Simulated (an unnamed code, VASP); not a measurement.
SiO2: VASP beside the unnamed code

```xyz
9
Lattice="5.1038 0.0000 0.0000 -2.5519 4.4200 0.0000 0.0000 0.0000 5.5850" Properties=species:S:1:pos:R:3 pbc="T T T"
Si    2.6255    0.0000    1.8617
Si   -1.3128    2.2738    3.7234
Si    1.2391    2.1462    0.0000
O    -0.1549    1.8396    4.7919
O     1.0362    3.3661    1.0685
O    -0.8813    3.6343    2.9302
O     1.6705    0.7857    0.7931
O     2.3970    2.5804    4.5165
O     3.5881    1.0539    2.6548
```

Alike in both runs: functional RPBE; k mesh 4 × 4 × 4; no spin polarisation.

The unnamed code relaxed the structure, and its values are those at the end. VASP's run is a single point on that final structure, the one shown.

|  | VASP | unnamed code |
| --- | --- | --- |
| version | VASP 6.6.1 | unnamed code |
| potentials or method | VASP PAW PBE potentials, release 64 (Si, O) | scalar-relativistic, plane waves, PAW |
| plane-wave cutoff (eV) | 600 | 420 |
| occupations | gaussian, width 0.01 eV | fixed |
| valence electrons in the cell | 48 | 48 |

```csv
,VASP,unnamed code,unnamed code less VASP
pressure (GPa),-0.6,0.0,+0.62
rms of the force components (eV/Å),0.018,0.000,-0.0175
```

VASP's potentials were made for PBE, not for RPBE.

How long it took:

|  | VASP | unnamed code |
| --- | --- | --- |
| wall time | not given | 19 s |
| run on | 1 core | 4 threads |
| processor | Intel Xeon Platinum 8259CL (Skylake/Cascade Lake) | Intel Xeon Platinum 8175M (Skylake/Cascade Lake) |
| launch command | `mpirun -np 1 vasp_std > vasp.out` | `dft run input.yaml --threads 4 --pin off --max-ram 14336MiB --backend cpu --events-out ev --progress --plain --runs-dir out` |

Each time is that of a single run on a shared host, so it is rough. The unnamed code's time covers its whole relaxation, of 18 steps. The unnamed code was a development build. These times show the scale of the cost.
